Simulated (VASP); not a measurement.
# C (P4_2/mmc) in VASP: relaxation of cell and atoms with PBE

Aim: the relaxation of cell and atoms of C with PBE.

Everything below comes from runs of VASP 6.6.1. Logs are shortened: lines on timing, memory, paths and dates and some standing lists are left out, and cuts for length are marked.

### 1 The cell of the first run

It takes space group P4_2/mmc (No. 131, tetragonal). The conventional cell has a = 2.283 Å, b = 2.283 Å, c = 4.014 Å, α = 90.00°, β = 90.00°, γ = 90.00°. Within 2.0 Å of C (site symmetry mmm) lie 4 C at 1.52 Å. Within 2.1 Å of C (site symmetry -4m2) lie 6 C at 1.52 to 2.01 Å.

The cell was generated, and may not be a known phase.

### 2 Relaxation of cell and atoms, PBE

Input file INCAR:

```
SYSTEM = C
ALGO = Normal
EDIFF = 1E-7
EDIFFG = -0.04
ENCUT = 600
GGA = PE
GGA_COMPAT = .FALSE.
IBRION = 2
ISIF = 3
ISMEAR = 0
LASPH = .TRUE.
LCHARG = .FALSE.
LREAL = .FALSE.
LWAVE = .FALSE.
NELM = 120
NELMIN = 4
NSW = 90
PREC = Accurate
SIGMA = 0.1
```

Input file KPOINTS:

```
k-points
0
G
  8 8 4
  0 0 0
```

Input file POSCAR:

```
C
1.0
    2.2831436600      0.0000000000      0.0000000000
    0.0000000000      2.2831436600      0.0000000000
    0.0000000000      0.0000000000      4.0144015900
C
4
Direct
    0.5000000000      0.0000000000      0.0000000000
    0.0000000000      0.5000000000      0.5000000000
    0.0000000000      0.0000000000      0.2500000000
    0.0000000000      0.0000000000      0.7500000000
```

Potentials or basis: VASP PAW PBE potentials, release 64 (C).

Launch:

```console
cat potpaw_PBE.64/C/POTCAR > POTCAR
mpirun -np 1 vasp_std > vasp.out
```

OUTCAR:

```text
SYSTEM = C
   EDIFF = 1E-7
   EDIFFG = -0.04
   ENCUT = 600
   GGA = PE
   IBRION = 2
   ISIF = 3
   ISMEAR = 0
   LASPH = .TRUE.
   LREAL = .FALSE.
   NELM = 120
   NELMIN = 4
   NSW = 90
   PREC = Accurate

 ion  position               nearest neighbor table
   1  0.500  0.000  0.000-   3 1.52   4 1.52   3 1.52   4 1.52
   2  0.000  0.500  0.500-   3 1.52   4 1.52   3 1.52   4 1.52
   3  0.000  0.000  0.250-   1 1.52   2 1.52   2 1.52   1 1.52   4 2.01   4 2.01
   4  0.000  0.000  0.750-   1 1.52   2 1.52   2 1.52   1 1.52   3 2.01   3 2.01

  LATTYP: Found a simple tetragonal cell.
 ALAT       =     2.2831436600
 C/A-ratio  =     1.7582781409

  Lattice vectors:

 A1 = (   2.2831436600,   0.0000000000,   0.0000000000)
 A2 = (   0.0000000000,   2.2831436600,   0.0000000000)
 A3 = (   0.0000000000,   0.0000000000,   4.0144015900)

Analysis of symmetry for initial positions (statically):
=====================================================================
 Subroutine PRICEL returns:
 Original cell was already a primitive cell.

 Routine SETGRP: Setting up the symmetry group for a
 simple tetragonal supercell.

 Subroutine GETGRP returns: Found 16 space group operations
 (whereof  8 operations were pure point group operations)
 out of a pool of 16 trial point group operations.

The static configuration has the point symmetry D_2h.
 The point group associated with its full space group is D_4h.

Analysis of symmetry for dynamics (positions and initial velocities):
=====================================================================
 Subroutine PRICEL returns:
 Original cell was already a primitive cell.

 Routine SETGRP: Setting up the symmetry group for a
 simple tetragonal supercell.

 Subroutine GETGRP returns: Found 16 space group operations
 (whereof  8 operations were pure point group operations)
 out of a pool of 16 trial point group operations.

The dynamic configuration has the point symmetry D_2h.
 The point group associated with its full space group is D_4h.

 Subroutine INISYM returns: Found 16 space group operations
 (whereof  8 operations are pure point group operations),
 and found     1 'primitive' translations

----------------------------------------------------------------------------------------

                                     Primitive cell

  volume of cell :      20.9261

  direct lattice vectors                    reciprocal lattice vectors
     2.283143660  0.000000000  0.000000000     0.437992588  0.000000000  0.000000000
     0.000000000  2.283143660  0.000000000     0.000000000  0.437992588  0.000000000
     0.000000000  0.000000000  4.014401590     0.000000000  0.000000000  0.249103130

  length of vectors
     2.283143660  2.283143660  4.014401590     0.437992588  0.437992588  0.249103130

  position of ions in fractional coordinates (direct lattice)
     0.500000000  0.000000000  0.000000000
     0.000000000  0.500000000  0.500000000
     0.000000000  0.000000000  0.250000000
     0.000000000  0.000000000  0.750000000

  ion indices of the primitive-cell ions
   primitive index   ion index
                 1           1
                 2           2
                 3           3
                 4           4

----------------------------------------------------------------------------------------

 KPOINTS: k-points

Automatic generation of k-mesh.
 Grid dimensions read from file:
 generate k-points for:    8    8    4

 Generating k-lattice:

  Cartesian coordinates                     Fractional coordinates (reciprocal lattice)
     0.054749073  0.000000000  0.000000000     0.125000000  0.000000000  0.000000000
     0.000000000  0.054749073  0.000000000     0.000000000  0.125000000  0.000000000
     0.000000000  0.000000000  0.062275782     0.000000000  0.000000000  0.250000000

  Length of vectors
     0.054749073  0.054749073  0.062275782

  Shift w.r.t. Gamma in fractional coordinates (k-lattice)
     0.000000000  0.000000000  0.000000000

 Subroutine IBZKPT returns following result:
 ===========================================

 Found     45 irreducible k-points:

 Following reciprocal coordinates:
            Coordinates               Weight
  0.000000  0.000000  0.000000      1.000000
  0.125000  0.000000  0.000000      4.000000
  0.250000  0.000000  0.000000      4.000000
  0.375000  0.000000  0.000000      4.000000
  0.500000  0.000000  0.000000      2.000000
  0.125000  0.125000  0.000000      4.000000
[... 16 lines left out ...]
  0.375000  0.125000  0.250000     16.000000
  0.500000  0.125000  0.250000      8.000000
 [... further k-points ...]
   k-points           NKPTS =     45   k-points in BZ     NKDIM =     45   number of bands    NBANDS=     12
   number of dos      NEDOS =    301   number of ions     NIONS =      4
   total plane-waves  NPLWV =  10368
   dimension x,y,z NGX =    18 NGY =   18 NGZ =   32
   dimension x,y,z NGXF=    36 NGYF=   36 NGZF=   64
   ions per type =               4
   NGX,Y,Z   is equivalent  to a cutoff of  13.11, 13.11, 13.25 a.u.
   NGXF,Y,Z  is equivalent  to a cutoff of  26.21, 26.21, 26.50 a.u.
 SYSTEM =  C
   PREC   = accura    normal or accurate (medium, high low for compatibility)
   ISTART =      0    job   : 0-new  1-cont  2-samecut
   ICHARG =      2    charge: 1-file 2-atom 10-const
   ISPIN  =      1    spin polarized calculation?
   LNONCOLLINEAR =      F non collinear calculations
   LSORBIT =      F    spin-orbit coupling
   LASPH  =      T    aspherical Exc in radial PAW
   ENCUT  =  600.0 eV  44.10 Ry    6.64 a.u.   4.56  4.56  8.02*2*pi/ulx,y,z
   NELM   =    120;   NELMIN=  4; NELMDL= -5     # of ELM steps
   EDIFF  = 0.1E-06   stopping-criterion for ELM
   LREAL  =      F    real-space projection
   EDIFFG = -.4E-01   stopping-criterion for IOM
   NSW    =     90    number of steps for IOM
   IBRION =      2    ionic relax: 0-MD 1-quasi-New 2-CG
   NFREE  =      1    steps in history (QN), initial steepest desc. (CG)
   ISIF   =      3    stress and relaxation
   ISYM   =      2    0-nonsym 1-usesym 2-fastsym
   POTIM  = 0.5000    time-step for ionic-motion
   TEBEG  =    0.0;   TEEND  =   0.0 temperature during run
   PSTRESS=    0.0 pullay stress
   NELECT =      16.0000    total number of electrons
   NUPDOWN=      -1.0000    fix difference up-down
   EMIN   =  10.00;   EMAX   =-10.00  energy-range for DOS
   EFERMI =   0.00;   METHOD = LEGACY
   ISMEAR =     0;   SIGMA  =   0.10  broadening in eV -4-tet -1-fermi 0-gaus
   EFERMI_NEDOS =   21; number of points for ismear=-14 and -15
   IALGO  =     38    algorithm
   IMIX   =      4    mixing-type and parameters
     AMIX     =   0.40;   BMIX     =  1.00
     AMIX_MAG =   1.60;   BMIX_MAG =  1.00
  volume/ion in A,a.u.               =       5.23        35.30
  Fermi-wavevector in a.u.,A,eV,Ry     =   1.496991  2.828902 30.490394  2.240981
  Thomas-Fermi vector in A             =   2.608936
   LORBIT       =      0    0 simple, 1 ext, 2 COOP (PROOUT), +10 PAW based schemes
   GGA     = PE    functional components
   LHFCALC =     F    Hartree Fock is set to
   AEXX    =    0.0000 exact exchange contribution
   IVDW    =     0    specifies the selected vdW correction
   LEPSILON=     F    determine dielectric tensor
   LRPA    =     F    only Hartree local field effects (RPA)
 conjugate gradient relaxation of ions
 non-spin polarized calculation
 Gauss-broadening in eV      SIGMA  =   0.10
  energy-cutoff  :      600.00
  volume of cell :       20.93
 maximum number of plane-waves:       720
   NGX =  9   NGY =  9   NGZ = 17

--------------------------------------- Ionic step        1  -------------------------------------------

 number of electron      16.0000001 magnetization

 Free energy of the ion-electron system (eV)
  ---------------------------------------------------
  ext. energy  EPLUGINS =         0.00000000
  ---------------------------------------------------
  free energy    TOTEN  =       -27.72842154 eV

  energy without entropy =      -27.72242667  energy(sigma->0) =      -27.72542411

 E-fermi :  11.7745     XC(G=0): -13.8383

 val. band max:       11.7460523575   @ k =   0.3750   0.1250   0.2500
 cond. band min:      11.8615342860   @ k =   0.3750   0.2500   0.2500
 fundamental gap:      0.1154819285
 Fermi energy:        11.7745140675

 k-point     1 :       0.0000    0.0000    0.0000
  band No.  band energies     occupation
      1     -12.0865      2.00000
      2      -5.3882      2.00000
      3      -4.6416      2.00000
      4       6.0818      2.00000
      5       6.0818      2.00000
      6       8.7617      2.00000
      7      14.0019      0.00000
      8      14.0019      0.00000
      9      14.4535      0.00000
     10      14.4535      0.00000
     11      18.0767      0.00000
     12      19.0283      0.00000
[... 331 lines left out ...]
 k-point    24 :       0.5000    0.1250    0.2500
  band No.  band energies     occupation
      1      -7.3653      2.00000
      2      -4.0805      2.00000
      3      -3.8936      2.00000
      4       0.0861      2.00000
      5       2.3801      2.00000
      6       6.5554      2.00000
      7       7.6721      2.00000
      8      11.7036      1.68423
      9      13.7618      0.00000
     10      13.8618      0.00000
     11      19.0764      0.00000
     12      22.1434      0.00000

 [... further k-points ...]
[... 5 lines left out ...]
  --------------------------------------------------------------------------------------
  -------------------------------------------------------------------------------------
  Total       11.3153312     11.3153312      8.3758953      0.0000000      0.0000000      0.0000000
  in kB      866.3443700    866.3443700    641.2900913      0.0000000      0.0000000      0.0000000
  external PRESSURE =     791.3262771 kB  Pullay stress =       0.0000000 kB
[... 213 lines left out ...]
  energy  without entropy=      -28.6074845245  energy(sigma->0) =      -28.60885045

--------------------------------------- Ionic step        7  -------------------------------------------

 number of electron      16.0000002 magnetization

 Free energy of the ion-electron system (eV)
  ---------------------------------------------------
  ext. energy  EPLUGINS =         0.00000000
  ---------------------------------------------------
  free energy    TOTEN  =       -28.61362008 eV

  energy without entropy =      -28.61015213  energy(sigma->0) =      -28.61188610

 E-fermi :   9.0193     XC(G=0): -12.9701

 val. band max:        8.9986163247   @ k =   0.5000   0.1250   0.2500
 cond. band min:       9.3174720755   @ k =   0.3750   0.2500   0.2500
 fundamental gap:      0.3188557508
 Fermi energy:         9.0192675397

 k-point     1 :       0.0000    0.0000    0.0000
  band No.  band energies     occupation
      1     -12.3144      2.00000
      2      -6.0467      2.00000
      3      -5.2894      2.00000
      4       3.8622      2.00000
      5       3.8622      2.00000
      6       7.0937      2.00000
      7      11.0799      0.00000
      8      11.0799      0.00000
      9      11.5095      0.00000
     10      11.5095      0.00000
     11      13.9735      0.00000
     12      14.5461      0.00000
[... 331 lines left out ...]
 k-point    24 :       0.5000    0.1250    0.2500
  band No.  band energies     occupation
      1      -8.4382      2.00000
      2      -5.1142      2.00000
      3      -4.8837      2.00000
      4      -0.6848      2.00000
      5       0.9146      2.00000
      6       4.1112      2.00000
      7       6.0838      2.00000
      8       8.9986      1.22975
      9      10.9514      0.00000
     10      11.0791      0.00000
     11      15.8985      0.00000
     12      17.8183      0.00000

 [... further k-points ...]
[... 5 lines left out ...]
  --------------------------------------------------------------------------------------
  -------------------------------------------------------------------------------------
  Total        0.1033918      0.1033918      0.0979119      0.0000000      0.0000000      0.0000000
  in kB        6.6722867      6.6722867      6.3186495      0.0000000      0.0000000      0.0000000
  external PRESSURE =       6.5544076 kB  Pullay stress =       0.0000000 kB
[... 19 lines left out ...]
  FREE ENERGIE OF THE ION-ELECTRON SYSTEM (eV)
  ---------------------------------------------------
  free  energy   TOTEN  =       -28.6136200757 eV

  energy  without entropy=      -28.6101521292  energy(sigma->0) =      -28.61188610

 reached required accuracy - stopping structural energy minimisation
```

Run time: 64 s. Hardware: 1 thread of Intel Xeon 8481C, shared host; peak memory 0.13 GiB.

What came out:

* Free energy: -28.6136 eV
* Relaxed volume: 6.21 Å³/atom
* Relaxed cell: a = 2.444 Å, b = 2.444 Å, c = 4.156 Å, α = 90.00°, β = 90.00°, γ = 90.00°
* Space group after relaxing (to 0.1 Å): P4_2/mmc (No. 131)
* Energy gained by relaxing: 221.3 meV/atom
* Ionic steps: 7
* Pressure after relaxing: 0.7 GPa
* Band gap on the k mesh: zero (bands 8 and 9 overlap by 4.38 eV)

Step by step:
```csv
step,energy change (eV),largest force (eV/Å),pressure (GPa),volume (Å³)
1,0.0000,0.0000,79.13,20.93
2,-0.1404,0.0000,-42.13,29.76
3,-0.8703,0.0000,-2.43,25.02
4,-0.8708,0.0000,-1.22,24.93
5,-0.8707,0.0000,-0.10,24.84
6,-0.8818,0.0000,1.10,24.82
7,-0.8852,0.0000,0.66,24.83
```

Final structure:
```
C
1.0
     2.44421    0.00000    0.00000
     0.00000    2.44421    0.00000
     0.00000    0.00000    4.15570
C
4
Direct
  0.50000 0.00000 0.00000
  0.00000 0.50000 0.50000
  0.00000 0.00000 0.25000
  0.00000 0.00000 0.75000
```

Levels at points of the mesh, in eV from the Fermi level:
```csv
k point,band 5,band 6,band 7,band 8,band 9,band 10,band 11,band 12
"(0.00, 0.00, 0.00)",-5.16,-1.93,2.06,2.06,2.49,2.49,4.95,5.53
"(0.50, 0.00, 0.00)",-8.49,-4.99,-3.76,2.50,3.00,3.31,8.06,8.17
"(0.50, 0.50, 0.00)",-7.10,-7.10,-5.71,-5.16,-0.94,2.63,2.63,5.30
"(0.00, 0.00, 0.50)",-4.30,-4.30,-1.78,-1.78,5.60,5.60,7.55,7.55
"(0.50, 0.00, 0.50)",-5.92,-3.44,-1.74,-1.20,1.70,3.36,5.23,8.25
"(0.50, 0.50, 0.50)",-8.19,-8.19,-3.53,-3.53,-0.43,-0.43,7.43,7.43
```

Caveat: the k points lie up to 0.38 Å⁻¹ apart in the final cell, too coarse for converged energies and pressures of a metal; the volume moved by over 15 % at a fixed basis, so the end points are rough.

The gap in the log of VASP goes by the Fermi energy; the results here count the filled bands.